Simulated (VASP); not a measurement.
# SiNi3 (Pm-3m) in VASP: a series of runs

Runs on SiNi3. Level: PBE+D3(BJ). Tasks: relaxation of cell and atoms, single point.

Everything below comes from runs of VASP 6.6.1. Logs are shortened: lines on timing, memory, paths and dates and some standing lists are left out, and cuts for length are marked.

### Step 1. The cell of the first run

It takes space group Pm-3m (No. 221, cubic). The conventional cell has a = 3.551 Å, b = 3.551 Å, c = 3.551 Å, α = 90.00°, β = 90.00°, γ = 90.00°. Si (site symmetry m-3m) has 12 Ni at 2.51 Å within 3.3 Å. Ni (site symmetry 4/mmm) has 4 Si at 2.51 Å and 8 Ni at 2.51 Å within 3.3 Å.

### Step 2. Relaxation of cell and atoms, PBE+D3(BJ)

Input file INCAR:

```
SYSTEM = SiNi3
PREC = Accurate ; ENCUT = 600
EDIFF = 1E-7 ; ISMEAR = 0
SIGMA = 0.1 ; LREAL = .FALSE.
LASPH = .TRUE. ; NELM = 120
ALGO = Normal ; ISIF = 3
LWAVE = .FALSE. ; LCHARG = .FALSE.
GGA = PE ; IVDW = 12
IBRION = 2 ; NSW = 100
EDIFFG = -0.05 ; GGA_COMPAT = .FALSE.
NELMIN = 4
```

Input file KPOINTS:

```
regular mesh
0
G
  6 6 6
  0 0 0
```

Input file POSCAR:

```
SiNi3
1.0
    3.5511000000      0.0000000000      0.0000000000
    0.0000000000      3.5511000000      0.0000000000
    0.0000000000      0.0000000000      3.5511000000
Si Ni
1 3
Direct
    0.0000000000      0.0000000000      0.0000000000
    0.0000000000      0.5000000000      0.5000000000
    0.5000000000      0.0000000000      0.5000000000
    0.5000000000      0.5000000000      0.0000000000
```

Potentials or basis: VASP PAW PBE potentials, release 64 (Si, Ni).

The run is started by

```console
cat potpaw_PBE.64/Si/POTCAR potpaw_PBE.64/Ni/POTCAR > POTCAR
mpirun -np 1 vasp_std > vasp.out
```

OUTCAR:

```text
SYSTEM = SiNi3
   PREC = Accurate
   ENCUT = 600
   EDIFF = 1E-7
   ISMEAR = 0
   LREAL = .FALSE.
   LASPH = .TRUE.
   NELM = 120
   ISIF = 3
   GGA = PE
   IVDW = 12
   IBRION = 2
   NSW = 100
   EDIFFG = -0.05
   NELMIN = 4
 IVDW          = 12

 ion  position               nearest neighbor table
   1  0.000  0.000  0.000-   2 2.51   3 2.51   4 2.51   2 2.51   3 2.51   2 2.51   4 2.51   2 2.51
                             3 2.51   4 2.51   3 2.51   4 2.51
   2  0.000  0.500  0.500-   1 2.51   3 2.51   4 2.51   1 2.51   4 2.51   1 2.51   3 2.51   1 2.51
                             3 2.51   4 2.51   4 2.51   3 2.51
   3  0.500  0.000  0.500-   1 2.51   2 2.51   4 2.51   1 2.51   4 2.51   2 2.51   4 2.51   4 2.51
                             1 2.51   2 2.51   1 2.51   2 2.51
   4  0.500  0.500  0.000-   1 2.51   2 2.51   3 2.51   2 2.51   3 2.51   1 2.51   3 2.51   3 2.51
                             1 2.51   2 2.51   2 2.51   1 2.51

  LATTYP: Found a simple cubic cell.
 ALAT       =     3.5511000000

  Lattice vectors:

 A1 = (   3.5511000000,   0.0000000000,   0.0000000000)
 A2 = (   0.0000000000,   3.5511000000,   0.0000000000)
 A3 = (   0.0000000000,   0.0000000000,   3.5511000000)

Analysis of symmetry for initial positions (statically):
=====================================================================
 Subroutine PRICEL returns:
 Original cell was already a primitive cell.

 Routine SETGRP: Setting up the symmetry group for a
 simple cubic supercell.

 Subroutine GETGRP returns: Found 48 space group operations
 (whereof 48 operations were pure point group operations)
 out of a pool of 48 trial point group operations.

The static configuration has the point symmetry O_h .

Analysis of symmetry for dynamics (positions and initial velocities):
=====================================================================
 Subroutine PRICEL returns:
 Original cell was already a primitive cell.

 Routine SETGRP: Setting up the symmetry group for a
 simple cubic supercell.

 Subroutine GETGRP returns: Found 48 space group operations
 (whereof 48 operations were pure point group operations)
 out of a pool of 48 trial point group operations.

The dynamic configuration has the point symmetry O_h .

 Subroutine INISYM returns: Found 48 space group operations
 (whereof 48 operations are pure point group operations),
 and found     1 'primitive' translations

----------------------------------------------------------------------------------------

                                     Primitive cell

  volume of cell :      44.7805

  direct lattice vectors                    reciprocal lattice vectors
     3.551100000  0.000000000  0.000000000     0.281602884  0.000000000  0.000000000
     0.000000000  3.551100000  0.000000000     0.000000000  0.281602884  0.000000000
     0.000000000  0.000000000  3.551100000     0.000000000  0.000000000  0.281602884

  length of vectors
     3.551100000  3.551100000  3.551100000     0.281602884  0.281602884  0.281602884

  position of ions in fractional coordinates (direct lattice)
     0.000000000  0.000000000  0.000000000
     0.000000000  0.500000000  0.500000000
     0.500000000  0.000000000  0.500000000
     0.500000000  0.500000000  0.000000000

  ion indices of the primitive-cell ions
   primitive index   ion index
                 1           1
                 2           2
                 3           3
                 4           4

----------------------------------------------------------------------------------------

 KPOINTS: regular mesh

Automatic generation of k-mesh.
 Grid dimensions read from file:
 generate k-points for:    6    6    6

 Generating k-lattice:

  Cartesian coordinates                     Fractional coordinates (reciprocal lattice)
     0.046933814  0.000000000  0.000000000     0.166666667  0.000000000  0.000000000
     0.000000000  0.046933814  0.000000000     0.000000000  0.166666667  0.000000000
     0.000000000  0.000000000  0.046933814     0.000000000  0.000000000  0.166666667

  Length of vectors
     0.046933814  0.046933814  0.046933814

  Shift w.r.t. Gamma in fractional coordinates (k-lattice)
     0.000000000  0.000000000  0.000000000

 Subroutine IBZKPT returns following result:
 ===========================================

 Found     20 irreducible k-points:

 Following reciprocal coordinates:
            Coordinates               Weight
  0.000000  0.000000  0.000000      1.000000
  0.166667  0.000000  0.000000      6.000000
  0.333333  0.000000  0.000000      6.000000
  0.500000  0.000000  0.000000      3.000000
  0.166667  0.166667  0.000000     12.000000
  0.333333  0.166667  0.000000     24.000000
[... 12 lines left out ...]
  0.500000  0.500000  0.333333      6.000000
  0.500000  0.500000  0.500000      1.000000
   k-points           NKPTS =     20   k-points in BZ     NKDIM =     20   number of bands    NBANDS=     21
   number of dos      NEDOS =    301   number of ions     NIONS =      4
   total plane-waves  NPLWV =  21952
   dimension x,y,z NGX =    28 NGY =   28 NGZ =   28
   dimension x,y,z NGXF=    56 NGYF=   56 NGZF=   56
   ions per type =               1   3
   NGX,Y,Z   is equivalent  to a cutoff of  13.11, 13.11, 13.11 a.u.
   NGXF,Y,Z  is equivalent  to a cutoff of  26.22, 26.22, 26.22 a.u.
 SYSTEM =  SiNi3
   PREC   = accura    normal or accurate (medium, high low for compatibility)
   ISTART =      0    job   : 0-new  1-cont  2-samecut
   ICHARG =      2    charge: 1-file 2-atom 10-const
   ISPIN  =      1    spin polarized calculation?
   LNONCOLLINEAR =      F non collinear calculations
   LSORBIT =      F    spin-orbit coupling
   LASPH  =      T    aspherical Exc in radial PAW
   ENCUT  =  600.0 eV  44.10 Ry    6.64 a.u.   7.09  7.09  7.09*2*pi/ulx,y,z
   NELM   =    120;   NELMIN=  4; NELMDL= -5     # of ELM steps
   EDIFF  = 0.1E-06   stopping-criterion for ELM
   LREAL  =      F    real-space projection
   EDIFFG = -.5E-01   stopping-criterion for IOM
   NSW    =    100    number of steps for IOM
   IBRION =      2    ionic relax: 0-MD 1-quasi-New 2-CG
   NFREE  =      1    steps in history (QN), initial steepest desc. (CG)
   ISIF   =      3    stress and relaxation
   ISYM   =      2    0-nonsym 1-usesym 2-fastsym
   POTIM  = 0.5000    time-step for ionic-motion
   TEBEG  =    0.0;   TEEND  =   0.0 temperature during run
   PSTRESS=    0.0 pullay stress
   NELECT =      34.0000    total number of electrons
   NUPDOWN=      -1.0000    fix difference up-down
   EMIN   =  10.00;   EMAX   =-10.00  energy-range for DOS
   EFERMI =   0.00;   METHOD = LEGACY
   ISMEAR =     0;   SIGMA  =   0.10  broadening in eV -4-tet -1-fermi 0-gaus
   EFERMI_NEDOS =   21; number of points for ismear=-14 and -15
   IALGO  =     38    algorithm
   IMIX   =      4    mixing-type and parameters
     AMIX     =   0.40;   BMIX     =  1.00
     AMIX_MAG =   1.60;   BMIX_MAG =  1.00
  volume/ion in A,a.u.               =      11.20        75.55
  Fermi-wavevector in a.u.,A,eV,Ry     =   1.493499  2.822304 30.348324  2.230539
  Thomas-Fermi vector in A             =   2.605892
   LORBIT       =      0    0 simple, 1 ext, 2 COOP (PROOUT), +10 PAW based schemes
   GGA     = PE    functional components
   LHFCALC =     F    Hartree Fock is set to
   AEXX    =    0.0000 exact exchange contribution
   IVDW    =    12    specifies the selected vdW correction
   LEPSILON=     F    determine dielectric tensor
   LRPA    =     F    only Hartree local field effects (RPA)
 conjugate gradient relaxation of ions
 non-spin polarized calculation
 Gauss-broadening in eV      SIGMA  =   0.10
  energy-cutoff  :      600.00
  volume of cell :       44.78
 maximum number of plane-waves:      1510
   NGX = 15   NGY = 15   NGZ = 15

--------------------------------------- Ionic step        1  -------------------------------------------

 number of electron      33.9999997 magnetization

 Free energy of the ion-electron system (eV)
  ---------------------------------------------------
  ext. energy  EPLUGINS =         0.00000000
  ---------------------------------------------------
  free energy    TOTEN  =       -23.64418042 eV

  energy without entropy =      -23.63516809  energy(sigma->0) =      -23.63967425

------------------------ aborting loop because EDIFF is reached ----------------------------------------

 Edisp (eV)   -1.89960

 E8    (eV) :    -0.8097

  FORCE on cell =-STRESS in cart. coord.  units (eV):
  Direction    XX          YY          ZZ          XY          YZ          ZX
  --------------------------------------------------------------------------------------
  -------------------------------------------------------------------------------------
  Total      -4.00641    -4.00641    -4.00641     0.00000     0.00000    -0.00000
  in kB    -143.34308  -143.34308  -143.34308     0.00000     0.00000    -0.00000
  external pressure =     -143.34 kB  Pullay stress =        0.00 kB
[... 65 lines left out ...]
  energy  without entropy=      -25.5067178795  energy(sigma->0) =      -25.51061685

--------------------------------------- Ionic step        3  -------------------------------------------

 number of electron      33.9999971 magnetization

 Free energy of the ion-electron system (eV)
  ---------------------------------------------------
  ext. energy  EPLUGINS =         0.00000000
  ---------------------------------------------------
  free energy    TOTEN  =       -23.64946608 eV

  energy without entropy =      -23.64109208  energy(sigma->0) =      -23.64527908

 E-fermi :  11.1928     XC(G=0): -13.2882

 val. band max:       11.1615239558   @ k =   0.5000   0.5000   0.3333
 cond. band min:      11.2156349631   @ k =   0.0000   0.0000   0.0000
 fundamental gap:      0.0541110073
 Fermi energy:        11.1927898399

 k-point     1 :       0.0000    0.0000    0.0000
  band No.  band energies     occupation
      1      -1.0221      2.00000
      2       6.0862      2.00000
      3       6.9206      2.00000
      4       6.9206      2.00000
      5       7.4637      2.00000
      6       7.4637      2.00000
[... 504 lines left out ...]
  FREE ENERGIE OF THE ION-ELECTRON SYSTEM (eV)
  ---------------------------------------------------
  free  energy   TOTEN  =       -25.6968669240 eV

  energy  without entropy=      -25.6884929178  energy(sigma->0) =      -25.69267992

 reached required accuracy - stopping structural energy minimisation
```

It took 46 s on 1 thread of Intel Xeon (Emerald Rapids), shared host; peak memory 0.18 GiB.

What came out:

| Quantity | Value |
| --- | --- |
| Free energy | -25.6969 eV |
| Relaxed volume | 10.41 Å³/atom |
| Relaxed cell | a = 3.466 Å, b = 3.466 Å, c = 3.466 Å, α = 90.00°, β = 90.00°, γ = 90.00° |
| Space group after relaxing (to 0.1 Å) | Pm-3m (No. 221) |
| Energy gained by relaxing | 38.3 meV/atom |
| Ionic steps | 3 |
| Pressure after relaxing | -0.2 GPa |
| Band gap on the k mesh | zero (bands 17 and 18 overlap by 0.25 eV) |
| Dispersion energy per atom | -0.512 eV |

The path:
| step | energy change (eV) | largest force (eV/Å) | pressure (GPa) | volume (Å³) |
| --- | --- | --- | --- | --- |
| 1 | 0.0000 | 0.0000 | -14.33 | 44.78 |
| 2 | 0.0293 | 0.0000 | 20.95 | 38.60 |
| 3 | -0.1531 | 0.0000 | -0.18 | 41.64 |

Final structure:
```yaml
crystal:
  lattice:
    - [3.46612, 0.00000, 0.00000]
    - [0.00000, 3.46612, 0.00000]
    - [0.00000, 0.00000, 3.46612]
  atoms:
    - { symbol: Si, position: [0.00000, 0.00000, 0.00000] }
    - { symbol: Ni, position: [0.00000, 0.50000, 0.50000] }
    - { symbol: Ni, position: [0.50000, 0.00000, 0.50000] }
    - { symbol: Ni, position: [0.50000, 0.50000, 0.00000] }
```

Levels at points of the mesh, in eV from the Fermi level:
```tsv
k point	band 13	band 14	band 15	band 16	band 17	band 18	band 19	band 20	band 21
(0.00, 0.00, 0.00)	-0.94	-0.67	-0.67	-0.32	0.02	0.02	0.02	5.14	6.48
(0.50, 0.00, 0.00)	-1.39	-1.37	-1.21	-0.60	0.02	3.72	3.72	5.34	5.34
(0.50, 0.50, 0.00)	-1.52	-1.51	-1.18	-1.08	-1.01	0.67	0.67	5.79	6.50
(0.50, 0.50, 0.50)	-1.53	-1.32	-1.32	-0.48	-0.23	-0.23	-0.23	1.34	4.16
```

Spin polarisation is off, so any magnetic state and its effect on volume and gap are missing.

### Step 3. Single point, PBE+D3(BJ)

This run uses another cell than the first one, of 10.41 Å³/atom.

Input file INCAR:

```
PREC = Accurate
ENCUT = 600
EDIFF = 1E-6
ISMEAR = 0
SIGMA = 0.1
LREAL = False
LASPH = True
NELM = 120
ALGO = Normal
ISIF = 2
LWAVE = False
LCHARG = False
GGA = PE
IVDW = 12
NBANDS = 25
GGA_COMPAT = False
```

Input file KPOINTS:

```
regular mesh
0
Gamma
  6 6 6
```

Input file POSCAR:

```
SiNi3
1.0
    3.4658704898      0.0000000000      0.0000000000
    0.0000000000      3.4658704898      0.0000000000
    0.0000000000      0.0000000000      3.4658704898
Si Ni
1 3
Direct
    0.0000000000      0.0000000000      0.0000000000
    0.0000000000      0.5000000000      0.5000000000
    0.5000000000      0.0000000000      0.5000000000
    0.5000000000      0.5000000000      0.0000000000
```

Potentials or basis: VASP PAW PBE potentials, release 64 (Si, Ni).

The run is started by

```console
cat potpaw_PBE.64/Si/POTCAR potpaw_PBE.64/Ni/POTCAR > POTCAR
mpirun -np 1 vasp_std > vasp.out
```

OUTCAR:

```text
PREC = Accurate
   ENCUT = 600
   EDIFF = 1E-6
   ISMEAR = 0
   LREAL = False
   LASPH = True
   NELM = 120
   ISIF = 2
   GGA = PE
   IVDW = 12
 IVDW          = 12

 ion  position               nearest neighbor table
   1  0.000  0.000  0.000-   2 2.45   3 2.45   4 2.45   2 2.45   3 2.45   2 2.45   4 2.45   2 2.45
                             3 2.45   4 2.45   3 2.45   4 2.45
   2  0.000  0.500  0.500-   1 2.45   3 2.45   4 2.45   1 2.45   4 2.45   1 2.45   3 2.45   1 2.45
                             3 2.45   4 2.45   4 2.45   3 2.45
   3  0.500  0.000  0.500-   1 2.45   2 2.45   4 2.45   1 2.45   4 2.45   2 2.45   4 2.45   4 2.45
                             1 2.45   2 2.45   1 2.45   2 2.45
   4  0.500  0.500  0.000-   1 2.45   2 2.45   3 2.45   2 2.45   3 2.45   1 2.45   3 2.45   3 2.45
                             1 2.45   2 2.45   2 2.45   1 2.45

  LATTYP: Found a simple cubic cell.
 ALAT       =     3.4658704898

  Lattice vectors:

 A1 = (   3.4658704898,   0.0000000000,   0.0000000000)
 A2 = (   0.0000000000,   3.4658704898,   0.0000000000)
 A3 = (   0.0000000000,   0.0000000000,   3.4658704898)

Analysis of symmetry for initial positions (statically):
=====================================================================
 Subroutine PRICEL returns:
 Original cell was already a primitive cell.
[... 174 lines left out ...]
 fundamental gap:      0.0541631215
 Fermi energy:        11.1963128857

 k-point     1 :       0.0000    0.0000    0.0000
  band No.  band energies     occupation
      1      -1.0205      2.00000
      2       6.0882      2.00000
      3       6.9227      2.00000
      4       6.9227      2.00000
      5       7.4660      2.00000
      6       7.4660      2.00000
[... 549 lines left out ...]
     24      28.0138      0.00000
     25      28.0138      0.00000

------------------------ aborting loop because EDIFF is reached ----------------------------------------

 Edisp (eV)   -2.04785

 E8    (eV) :    -0.8738

  FORCE on cell =-STRESS in cart. coord.  units (eV):
  Direction    XX          YY          ZZ          XY          YZ          ZX
  --------------------------------------------------------------------------------------
  -------------------------------------------------------------------------------------
  Total      -0.04228    -0.04228    -0.04228     0.00000     0.00000    -0.00000
  in kB      -1.62693    -1.62693    -1.62693     0.00000     0.00000    -0.00000
  external pressure =       -1.63 kB  Pullay stress =        0.00 kB

 VOLUME and BASIS-vectors are now :
 -----------------------------------------------------------------------------
  energy-cutoff  :      600.00
  volume of cell :       41.63
      direct lattice vectors                 reciprocal lattice vectors
     3.465870490  0.000000000  0.000000000     0.288527804  0.000000000  0.000000000
     0.000000000  3.465870490  0.000000000     0.000000000  0.288527804  0.000000000
     0.000000000  0.000000000  3.465870490     0.000000000  0.000000000  0.288527804

 POSITION                                       TOTAL-FORCE (eV/Angst)
 -----------------------------------------------------------------------------------
      0.00000      0.00000      0.00000         0.000000      0.000000      0.000000
      0.00000      1.73294      1.73294         0.000000      0.000000      0.000000
      1.73294      0.00000      1.73294         0.000000      0.000000      0.000000
      1.73294      1.73294      0.00000         0.000000      0.000000      0.000000
 -----------------------------------------------------------------------------------
    total drift:                                0.000000      0.000000      0.000000

  FREE ENERGIE OF THE ION-ELECTRON SYSTEM (eV)
  ---------------------------------------------------
  free  energy   TOTEN  =       -25.6954126122 eV

  energy  without entropy=      -25.6870402610  energy(sigma->0) =      -25.69122644
```

Wall time 18 s (1 thread of Intel Xeon (Emerald Rapids), shared host); peak memory 0.18 GiB.

Results:

| Quantity | Value |
| --- | --- |
| Free energy | -25.6954 eV |
| Pressure | -0.2 GPa |
| Band gap on the k mesh | zero (bands 17 and 18 overlap by 0.25 eV) |
| Dispersion energy per atom | -0.512 eV |

Levels at points of the mesh, in eV from the Fermi level:
```csv
k point,band 14,band 15,band 16,band 17,band 18,band 19,band 20,band 21
"(0.00, 0.00, 0.00)",-0.67,-0.67,-0.32,0.02,0.02,0.02,5.14,6.48
"(0.50, 0.00, 0.00)",-1.37,-1.22,-0.60,0.02,3.72,3.72,5.34,5.34
"(0.50, 0.50, 0.00)",-1.51,-1.18,-1.08,-1.01,0.67,0.67,5.79,6.50
"(0.50, 0.50, 0.50)",-1.32,-1.32,-0.48,-0.23,-0.23,-0.23,1.34,4.16
```

Spin polarisation is off, so any magnetic state and its effect on volume and gap are missing.

The gap in the log of VASP goes by the Fermi energy; the results here count the filled bands.